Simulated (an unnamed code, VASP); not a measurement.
## GaN: VASP beside the unnamed code

The input INCAR:

```
SYSTEM = GaN
ALGO = Normal ; EDIFF = 1E-7
ENCUT = 520 ; GGA = PE
ISIF = 2 ; ISMEAR = 0
LASPH = .True. ; LCHARG = .False.
LREAL = .False. ; LWAVE = .False.
NBANDS = 26 ; NELM = 60
PREC = Accurate ; SIGMA = 0.05
```

File KPOINTS:

```
k-points
0
Gamma
  12 12 6
  0 0 0
```

Contents of POSCAR:

```
GaN
1.0
    3.1799996605      0.0000000000      0.0000000000
   -1.5899998303      2.7539604900      0.0000000000
    0.0000000000      0.0000000000      5.1660000000
Ga N
2 2
Direct
    0.4649240011      0.8116356781     -0.0823531478
    0.5194229845      0.1096625314      0.5911513774
    0.2502931025      0.6759861349      0.3849658000
    0.7653599119      0.4027156556      0.8562359704
```

Input for the unnamed code:

```yaml
crystal:
  lattice:
    - [3.1799996605, 0.0, 0.0]
    - [-1.5899998303, 2.75396049, 0.0]
    - [0.0, 0.0, 5.166]
  atoms:
    - { symbol: Ga, position: [0.4649240011, 0.8116356781, -0.0823531478] }
    - { symbol: Ga, position: [0.5194229845, 0.1096625314, 0.5911513774] }
    - { symbol: "N", position: [0.2502931025, 0.6759861349, 0.3849658] }
    - { symbol: "N", position: [0.7653599119, 0.4027156556, 0.8562359704] }
basis:
  ecutwfc: 420
kpoints:
  mp_grid: { grid: [12, 12, 6] }
hamiltonian:
  xc: pbe
scf:
  occupations: { method: gaussian, width: 0.05 }
output:
  forces: true
  stress: true
  eigenvalues: true
```

Change from the starting cell: all atoms moved at random (sigma 0.3 Å a component).

Alike in both runs: task single point; functional PBE; k mesh 12 × 12 × 6; occupations gaussian, width 0.05 eV; no spin polarisation.

|  | VASP | unnamed code |
| --- | --- | --- |
| version | VASP 6.6.1 | unnamed code |
| potentials or method | VASP PAW PBE potentials, release 64 (Ga_d, N), cutoff 520 eV | scalar-relativistic, plane waves, PAW |
| valence electrons in the cell | 36 | 36 |

```csv
,VASP,unnamed code,unnamed code less VASP
gap on the k mesh at the Fermi level (eV),none,none,-
rms of the force components (eV/Å),8.673,8.453,-0.2201
```

Atom by atom the forces differ by 0.311 eV/Å (rms over components). A gap of «none» marks a metal or a gap that the smearing closes.

Run times:

|  | VASP | unnamed code |
| --- | --- | --- |
| wall time | not given | 22 s |
| run on | 1 core | 2 threads |
| processor | Intel Xeon 8259CL | AMD EPYC 7R43 (Zen 3) |
| launch command | `mpirun -np 1 vasp_std > vasp.out` | `dft run input.yaml --threads 2 --pin off --max-ram 5120MiB --backend cpu --events-out ev --progress --plain --runs-dir out` |

Each run was timed once on a shared host, so it is rough. A run may also have computed things that aren't shown. The unnamed code was a development build. These times show the scale of the cost.
